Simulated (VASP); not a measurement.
# GaAs (an interface model) in VASP: single point with PBE

Aim: the single point of GaAs (an interface model) with PBE.

All numbers are computed with VASP 6.6.1; they aren't measurements. Logs are shortened: lines on timing, memory, paths and dates and some standing lists are left out, and cuts for length are marked.

## (1) The cell of the first run

The cell holds layers of an interface, 24 atoms: a = 4.063 Å, b = 9.951 Å, c = 14.196 Å, α = 90.00°, β = 90.00°, γ = 90.00°.

## (2) Single point, PBE

File INCAR:

```
SYSTEM = GaAs
ALGO = Normal
EDIFF = 1E-6
ENCUT = 400
GGA = PE
GGA_COMPAT = .FALSE.
ISIF = 2
ISMEAR = 0
KPAR = 4
LASPH = .TRUE.
LCHARG = .FALSE.
LREAL = .FALSE.
LWAVE = .FALSE.
NBANDS = 126
NELM = 120
PREC = Accurate
SIGMA = 0.05
```

File KPOINTS:

```
k-points
0
G
  8 4 3
  0 0 0
```

File POSCAR:

```
GaAs
1.0
    4.0626003926      0.0000000000      0.0000000000
    0.0000000000      9.9512979906      0.0000000000
    0.0000000000      0.0000000000     14.1955270201
Ga As
12 12
Direct
    0.0000000000      0.0058994464     -0.0025355302
    1.0000000000      0.3239324638      0.3368774741
    0.0000000000      0.6503849106      0.1674972285
    0.5000000000     -0.0161152552      0.2512013945
    0.0000000000      0.7476076552      0.4988356063
    0.5000000000      0.3247811149      0.0832640916
    0.5000000000      0.6690590114      0.4178310603
    0.5000000000      0.7662817560      0.7491694382
    0.5000000000      0.0927342028      0.5797891925
    0.5000000000      0.4107672203      0.9192021968
    0.0000000000      0.0918855517      0.8334025750
    0.0000000000      0.4327819219      0.6654652721
    0.5000000000      0.7355932431      0.2487145936
    0.5000000000      0.0735609365      0.0889499333
    0.5000000000      0.4164483783      0.4156947300
    0.0000000000      0.0731481636      0.3340330109
    0.0000000000      0.4019167494      0.1708927607
    1.0000000000      1.0002182884      0.5009719367
    1.0000000000      0.3431057302      0.8277167333
    0.0000000000      0.6810734236      0.6679520730
    0.5000000000      0.0147499173      0.7457739060
    1.0000000000      0.7487423228      0.0024566103
    0.5000000000      0.3435185031      0.5826336558
    0.5000000000      0.6679243439      0.9142100564
```

Potentials or basis: VASP PAW PBE potentials, release 64 (Ga_d, As).

On the command line:

```console
cat potpaw_PBE.64/Ga_d/POTCAR potpaw_PBE.64/As/POTCAR > POTCAR
mpirun -np 4 vasp_std > vasp.out
```

OUTCAR:

```text
SYSTEM = GaAs
   EDIFF = 1E-6
   ENCUT = 400
   GGA = PE
   ISIF = 2
   ISMEAR = 0
   LASPH = .TRUE.
   LREAL = .FALSE.
   NELM = 120
   PREC = Accurate

 ion  position               nearest neighbor table
   1  0.000  0.006  0.997-  11 2.48  14 2.50  14 2.50  22 2.56
   2  0.000  0.324  0.337-  17 2.48  15 2.50  15 2.50  16 2.50
   3  0.000  0.650  0.167-  17 2.47  13 2.48  13 2.48  22 2.54
   4  0.500  0.984  0.251-  14 2.47  13 2.47  16 2.51  16 2.51
   5  0.000  0.748  0.499-   7 2.46   7 2.46  20 2.49  18 2.51
   6  0.500  0.325  0.083-  10 2.48  14 2.50  17 2.50  17 2.50
[... 16 lines left out ...]
  23  0.500  0.344  0.583-  15 2.48   9 2.50  12 2.51  12 2.51
  24  0.500  0.668  0.914-  22 2.52  22 2.52   8 2.54  10 2.56

  LATTYP: Found a simple orthorhombic cell.
 ALAT       =     4.0626003926
 B/A-ratio  =     2.4494897428
 C/A-ratio  =     3.4941972255

  Lattice vectors:

 A1 = (   4.0626003926,   0.0000000000,   0.0000000000)
 A2 = (   0.0000000000,   9.9512979906,   0.0000000000)
 A3 = (   0.0000000000,   0.0000000000,  14.1955270201)

Analysis of symmetry for initial positions (statically):
=====================================================================
 Subroutine PRICEL returns:
 Original cell was already a primitive cell.

 Routine SETGRP: Setting up the symmetry group for a
 simple orthorhombic supercell.

 Subroutine GETGRP returns: Found  4 space group operations
 (whereof  2 operations were pure point group operations)
 out of a pool of  8 trial point group operations.

The static configuration has the point symmetry C_1h.
 The point group associated with its full space group is C_2h.

Analysis of symmetry for dynamics (positions and initial velocities):
=====================================================================
 Subroutine PRICEL returns:
 Original cell was already a primitive cell.

 Routine SETGRP: Setting up the symmetry group for a
 simple orthorhombic supercell.

 Subroutine GETGRP returns: Found  4 space group operations
 (whereof  2 operations were pure point group operations)
 out of a pool of  8 trial point group operations.

The dynamic configuration has the point symmetry C_1h.
 The point group associated with its full space group is C_2h.

 Subroutine INISYM returns: Found  4 space group operations
 (whereof  2 operations are pure point group operations),
 and found     1 'primitive' translations

----------------------------------------------------------------------------------------

                                     Primitive cell

  volume of cell :     573.8989

  direct lattice vectors                    reciprocal lattice vectors
     4.062600393  0.000000000  0.000000000     0.246147763  0.000000000  0.000000000
     0.000000000  9.951297991  0.000000000     0.000000000  0.100489404  0.000000000
     0.000000000  0.000000000 14.195527020     0.000000000  0.000000000  0.070444725

  length of vectors
     4.062600393  9.951297991 14.195527020     0.246147763  0.100489404  0.070444725

  position of ions in fractional coordinates (direct lattice)
     0.000000000  0.005899446  0.997464470
     0.000000000  0.323932464  0.336877474
     0.000000000  0.650384911  0.167497228
     0.500000000  0.983884745  0.251201395
     0.000000000  0.747607655  0.498835606
     0.500000000  0.324781115  0.083264092
[... 16 lines left out ...]
     0.500000000  0.343518503  0.582633656
     0.500000000  0.667924344  0.914210056

  ion indices of the primitive-cell ions
   primitive index   ion index
                 1           1
                 2           2
                 3           3
                 4           4
                 5           5
                 6           6
[... 16 lines left out ...]
                23          23
                24          24

----------------------------------------------------------------------------------------

 KPOINTS: k-points

Automatic generation of k-mesh.
 Grid dimensions read from file:
 generate k-points for:    8    4    3

 Generating k-lattice:

  Cartesian coordinates                     Fractional coordinates (reciprocal lattice)
     0.030768470  0.000000000  0.000000000     0.125000000  0.000000000  0.000000000
     0.000000000  0.025122351  0.000000000     0.000000000  0.250000000  0.000000000
     0.000000000  0.000000000  0.023481575     0.000000000  0.000000000  0.333333333

  Length of vectors
     0.030768470  0.025122351  0.023481575

  Shift w.r.t. Gamma in fractional coordinates (k-lattice)
     0.000000000  0.000000000  0.000000000

 Subroutine IBZKPT returns following result:
 ===========================================

 Found     35 irreducible k-points:

 Following reciprocal coordinates:
            Coordinates               Weight
  0.000000  0.000000  0.000000      1.000000
  0.125000  0.000000  0.000000      2.000000
  0.250000  0.000000  0.000000      2.000000
  0.375000  0.000000  0.000000      2.000000
  0.500000  0.000000  0.000000      1.000000
  0.000000  0.250000  0.000000      2.000000
[... 16 lines left out ...]
  0.125000  0.250000  0.333333      4.000000
 -0.125000  0.250000 -0.333333      4.000000
 [... further k-points ...]
   k-points           NKPTS =     35   k-points in BZ     NKDIM =     35   number of bands    NBANDS=    126
   number of dos      NEDOS =    301   number of ions     NIONS =     24
   total plane-waves  NPLWV = 188160
   dimension x,y,z NGX =    28 NGY =   70 NGZ =   96
   dimension x,y,z NGXF=    56 NGYF=  140 NGZF=  192
   ions per type =              12  12
   NGX,Y,Z   is equivalent  to a cutoff of  11.46, 11.69, 11.24 a.u.
   NGXF,Y,Z  is equivalent  to a cutoff of  22.92, 23.39, 22.49 a.u.
 SYSTEM =  GaAs
   PREC   = accura    normal or accurate (medium, high low for compatibility)
   ISTART =      0    job   : 0-new  1-cont  2-samecut
   ICHARG =      2    charge: 1-file 2-atom 10-const
   ISPIN  =      1    spin polarized calculation?
   LNONCOLLINEAR =      F non collinear calculations
   LSORBIT =      F    spin-orbit coupling
   LASPH  =      T    aspherical Exc in radial PAW
   ENCUT  =  400.0 eV  29.40 Ry    5.42 a.u.   6.63 16.23 23.15*2*pi/ulx,y,z
   NELM   =    120;   NELMIN=  2; NELMDL= -5     # of ELM steps
   EDIFF  = 0.1E-05   stopping-criterion for ELM
   LREAL  =      F    real-space projection
   EDIFFG = 0.1E-04   stopping-criterion for IOM
   NSW    =      0    number of steps for IOM
   IBRION =     -1    ionic relax: 0-MD 1-quasi-New 2-CG
   NFREE  =      0    steps in history (QN), initial steepest desc. (CG)
   ISIF   =      2    stress and relaxation
   ISYM   =      2    0-nonsym 1-usesym 2-fastsym
   POTIM  = 0.5000    time-step for ionic-motion
   TEBEG  =    0.0;   TEEND  =   0.0 temperature during run
   PSTRESS=    0.0 pullay stress
   NELECT =     216.0000    total number of electrons
   NUPDOWN=      -1.0000    fix difference up-down
   EMIN   =  10.00;   EMAX   =-10.00  energy-range for DOS
   EFERMI =   0.00;   METHOD = LEGACY
   ISMEAR =     0;   SIGMA  =   0.05  broadening in eV -4-tet -1-fermi 0-gaus
   EFERMI_NEDOS =   21; number of points for ismear=-14 and -15
   IALGO  =     38    algorithm
   IMIX   =      4    mixing-type and parameters
     AMIX     =   0.40;   BMIX     =  1.00
     AMIX_MAG =   1.60;   BMIX_MAG =  1.00
  volume/ion in A,a.u.               =      23.91       161.37
  Fermi-wavevector in a.u.,A,eV,Ry     =   1.181991  2.233640 19.008748  1.397104
  Thomas-Fermi vector in A             =   2.318254
   LORBIT       =      0    0 simple, 1 ext, 2 COOP (PROOUT), +10 PAW based schemes
   GGA     = PE    functional components
   LHFCALC =     F    Hartree Fock is set to
   AEXX    =    0.0000 exact exchange contribution
   IVDW    =     0    specifies the selected vdW correction
   LEPSILON=     F    determine dielectric tensor
   LRPA    =     F    only Hartree local field effects (RPA)
 non-spin polarized calculation
 Gauss-broadening in eV      SIGMA  =   0.05
  energy-cutoff  :      400.00
  volume of cell :      573.90
 maximum number of plane-waves:     10461
 NGX is ok and might be reduce to    28
   NGX = 13   NGY = 33   NGZ = 47

 number of electron     216.0000141 magnetization

 Free energy of the ion-electron system (eV)
  ---------------------------------------------------
  ext. energy  EPLUGINS =         0.00000000
  ---------------------------------------------------
  free energy    TOTEN  =       -96.79154730 eV

  energy without entropy =      -96.78917569  energy(sigma->0) =      -96.79036149

 E-fermi :   4.0908     XC(G=0):  -9.3458

 val. band max:        4.0808737777   @ k =   0.1250   0.2500   0.3333
 cond. band min:       4.1109336376   @ k =   0.0000   0.5000   0.0000
 fundamental gap:      0.0300598599
 Fermi energy:         4.0908105999

 k-point     1 :       0.0000    0.0000    0.0000
  band No.  band energies     occupation
      1     -11.4415      2.00000
      2     -11.4221      2.00000
      3     -11.4144      2.00000
      4     -11.4142      2.00000
      5     -11.3812      2.00000
      6     -11.3775      2.00000
[... 112 lines left out ...]
    119       5.9916      0.00000
    120       6.0547      0.00000

 k-point     2 :       0.1250    0.0000    0.0000
  band No.  band energies     occupation
      1     -11.4413      2.00000
      2     -11.4208      2.00000
      3     -11.4153      2.00000
      4     -11.4142      2.00000
      5     -11.3852      2.00000
      6     -11.3806      2.00000
[... 2703 lines left out ...]
      4     -11.4145      2.00000
      5     -11.3836      2.00000
      6     -11.3798      2.00000
[... 112 lines left out ...]
    119       6.1981      0.00000
    120       6.3025      0.00000

 [... further k-points ...]

 [bands above 120 left out]

------------------------ aborting loop because EDIFF is reached ----------------------------------------

  FORCE on cell =-STRESS in cart. coord.  units (eV):
  Direction    XX          YY          ZZ          XY          YZ          ZX
  --------------------------------------------------------------------------------------
  -------------------------------------------------------------------------------------
  Total        3.1619245      2.2274371     -0.0093834      0.0000000      0.0281107      0.0000000
  in kB        8.8272763      6.2184289     -0.0261959      0.0000000      0.0784779      0.0000000
  external PRESSURE =       5.0065031 kB  Pullay stress =       0.0000000 kB

 VOLUME and BASIS-vectors are now :
 -----------------------------------------------------------------------------
  energy-cutoff  :      400.00
  volume of cell :      573.90
      direct lattice vectors                 reciprocal lattice vectors
     4.062600393  0.000000000  0.000000000     0.246147763  0.000000000  0.000000000
     0.000000000  9.951297991  0.000000000     0.000000000  0.100489404  0.000000000
     0.000000000  0.000000000 14.195527020     0.000000000  0.000000000  0.070444725

 POSITION                                       TOTAL-FORCE (eV/Angst)
 -----------------------------------------------------------------------------------
      0.00000      0.05871     14.15953         0.000000      0.002846     -0.011373
      0.00000      3.22355      4.78215         0.000000     -0.002426     -0.001470
      0.00000      6.47217      2.37771         0.000000      0.001179     -0.001786
      2.03130      9.79093      3.56594         0.000000      0.002044      0.002818
      0.00000      7.43967      7.08123         0.000000     -0.001038     -0.004732
      2.03130      3.23199      1.18198         0.000000      0.002608     -0.009943
[... 16 lines left out ...]
      2.03130      3.41845      8.27079         0.000000     -0.004531      0.016963
      2.03130      6.64671     12.97769         0.000000     -0.010533     -0.015540
 -----------------------------------------------------------------------------------
    total drift:                                0.000000      0.000855      0.000061

  FREE ENERGIE OF THE ION-ELECTRON SYSTEM (eV)
  ---------------------------------------------------
  free  energy   TOTEN  =       -96.7915473000 eV

  energy  without entropy=      -96.7891756897  energy(sigma->0) =      -96.79036149
```

It took 23 min on 4 MPI ranks of Intel Xeon Platinum 8259CL at 2.50GHz (Skylake/Cascade Lake), shared host; peak memory 1.2 GiB.

Results:

```yaml
Free_energy: -96.7915 eV
Pressure: 0.5 GPa
Largest_force: 0.019 eV/Å
Band_gap_on_the_k_mesh: zero (bands 108 and 109 overlap by 0.10 eV)
```

Forces in eV/Å, atoms in the order of the input:
```
Ga   0.000  0.003 -0.011
Ga   0.000 -0.002 -0.001
Ga   0.000  0.001 -0.002
Ga   0.000  0.002  0.003
Ga   0.000 -0.001 -0.005
Ga   0.000  0.003 -0.010
Ga   0.000  0.001  0.005
Ga   0.000 -0.001  0.002
Ga   0.000  0.002  0.001
Ga   0.000 -0.003  0.011
Ga   0.000 -0.003  0.010
Ga   0.000 -0.002 -0.003
As   0.000 -0.001 -0.003
As   0.000 -0.001  0.003
As   0.000  0.003 -0.015
As   0.000  0.005 -0.017
As   0.000 -0.004  0.000
As   0.000 -0.003  0.015
As   0.000  0.001 -0.003
As   0.000  0.001  0.003
As   0.000  0.004  0.000
As   0.000  0.011  0.016
As   0.000 -0.005  0.017
As   0.000 -0.011 -0.016
```

Stress tensor (GPa, compression positive):
```
0.88 0.00 0.00
0.00 0.62 0.01
0.00 0.01 0.00
```

The gap in the log of VASP goes by the Fermi energy; the results here count the filled bands.